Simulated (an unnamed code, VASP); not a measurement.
# One calculation of Al2Ru, two programs

INCAR

```
SYSTEM = Al2Ru
ALGO = Normal
EDIFF = 1E-6
ENCUT = 520
GGA = CA
ISIF = 2
ISMEAR = 0
LASPH = .True.
LCHARG = .False.
LREAL = .False.
LWAVE = .False.
NBANDS = 29
NELM = 80
PREC = Accurate
SIGMA = 0.03
```

The input KPOINTS:

```
k-points
0
Gamma
  10 10 10
  0 0 0
```

File POSCAR:

```
Al2Ru
1.0
    0.0000000000      3.8271430184      4.2074669848
    2.5440025979      0.0000000000      4.2074669848
    2.5440025979      3.8271430184      0.0000000000
Al Ru
4 2
Direct
    0.0788992938      0.4211007062      0.0788992938
    0.4211007062      0.0788992938      0.4211007062
    0.1711007062      0.8288992938      0.1711007062
    0.8288992938      0.1711007062      0.8288992938
    0.7500000000      0.7500000000      0.7500000000
    0.5000000000      0.5000000000      0.5000000000
```

Input for the unnamed code:

```yaml
crystal:
  lattice:
    - [0.0, 3.8271430184, 4.2074669848]
    - [2.5440025979, 0.0, 4.2074669848]
    - [2.5440025979, 3.8271430184, 0.0]
  atoms:
    - { symbol: Al, position: [0.0788992938, 0.4211007062, 0.0788992938] }
    - { symbol: Al, position: [0.4211007062, 0.0788992938, 0.4211007062] }
    - { symbol: Al, position: [0.1711007062, 0.8288992938, 0.1711007062] }
    - { symbol: Al, position: [0.8288992938, 0.1711007062, 0.8288992938] }
    - { symbol: Ru, position: [0.75, 0.75, 0.75] }
    - { symbol: Ru, position: [0.5, 0.5, 0.5] }
basis:
  ecutwfc: 420
kpoints:
  mp_grid: { grid: [10, 10, 10] }
hamiltonian:
  xc: lda
  pseudopotentials: { kind: paw, paw: { folder: soft_1 } }
scf:
  occupations: { method: gaussian, width: 0.03 }
output:
  forces: true
  stress: true
  eigenvalues: true
```

Change from the starting cell: volume 13.655 Å^3 an atom, stretch along a over the lengths across it, relative to the relaxed cell 1.1282.

Alike in both runs: task single point; functional LDA; k mesh 10 × 10 × 10; occupations gaussian, width 0.03 eV; no spin polarisation.

```csv
,VASP,unnamed code
version,VASP 6.6.1,unnamed code
potentials or method,"VASP PAW LDA potentials, release 64 (Al, Ru_pv)","scalar-relativistic, plane waves, PAW"
plane-wave cutoff (eV),520,420
valence electrons in the cell,40,44
```

|  | VASP | unnamed code | unnamed code less VASP |
| --- | --- | --- | --- |
| gap on the k mesh at the Fermi level (eV) | 0.36 | 0.37 | +0.007 |
| least direct gap on the mesh (eV) | 1.10 | 1.10 | 0.000 |
| pressure (GPa) | -1.4 | -1.8 | -0.43 |
| traceless stress, the component that is largest in VASP (GPa) | -20.48 | -20.42 | +0.060 |
| rms of the force components (eV/Å) | 0.243 | 0.249 | +0.0060 |

The unnamed code warns that its potentials were made for another functional, while VASP's fit it. LDA's correlation is that of Perdew and Zunger in VASP and of Perdew and Wang (1992) in the unnamed code. Atom by atom the forces differ by 0.006 eV/Å (rms over components). VASP's potentials hold 40 valence electrons a cell and the unnamed code's 44, so a difference there can come from the potentials and not from the codes.

Run times:

- unnamed code: 13 s of wall time on 4 threads of an Arm Neoverse N1, started by `dft run input.yaml --threads 4 --pin off --max-ram 8192MiB --backend cpu --events-out ev --progress --plain --runs-dir out`.

Each time is that of a single run on a shared host, so it is rough. A time includes anything else that the run computed. The unnamed code was a development build. These times show the scale of the cost.
